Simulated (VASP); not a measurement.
BP: single point with PBEsol

The system is BP.

```
B P
1.0
    -0.01823    2.26451    2.26451
     2.26451   -0.01823    2.26451
     2.26451    2.26451   -0.01823
B P
1 1
Direct
  0.99965 0.99965 0.99965
  0.25035 0.25035 0.25035
```

This cell differs from its parent crystal: strained cell.

```json
{
 "Program": "VASP 6.6.1",
 "Task": "single point",
 "Functional": "PBEsol",
 "Potentials or basis": "VASP PAW PBE potentials, release 64 (B, P)",
 "Cutoff": "500 eV",
 "k mesh": "9 × 9 × 9",
 "Occupations": "gaussian, width 0.02 eV",
 "Spin": "no spin polarisation",
 "Dipole correction": "no",
 "Further INCAR settings": "ALGO = Normal; EDIFF = 1e-06; NBANDS = 11"
}
```

The pressure is -2.8 GPa. The band gap on the k mesh is 1.08 eV (least direct gap 3.22 eV).

Stress tensor (GPa, compression positive):
```
-2.80  1.47  1.47
 1.47 -2.80  1.47
 1.47  1.47 -2.80
```

Levels at points of the mesh, in eV from the valence-band top:
```tsv
k point	band 1	band 2	band 3	band 4	band 5	band 6	band 7	band 8	band 9
(0.00, 0.00, 0.00)	-15.51	-0.10	-0.10	0.00	3.22	3.22	3.40	7.19	11.14
```

It took 24 s on 1 thread of Intel Xeon 8259CL, on a shared host, peak memory 0.14 GiB.

Caveat: the cell differs from its parent crystal (strained cell); the PAW data sets were made with another functional, which shifts forces and pressure a little. A k mesh can miss the band edges.
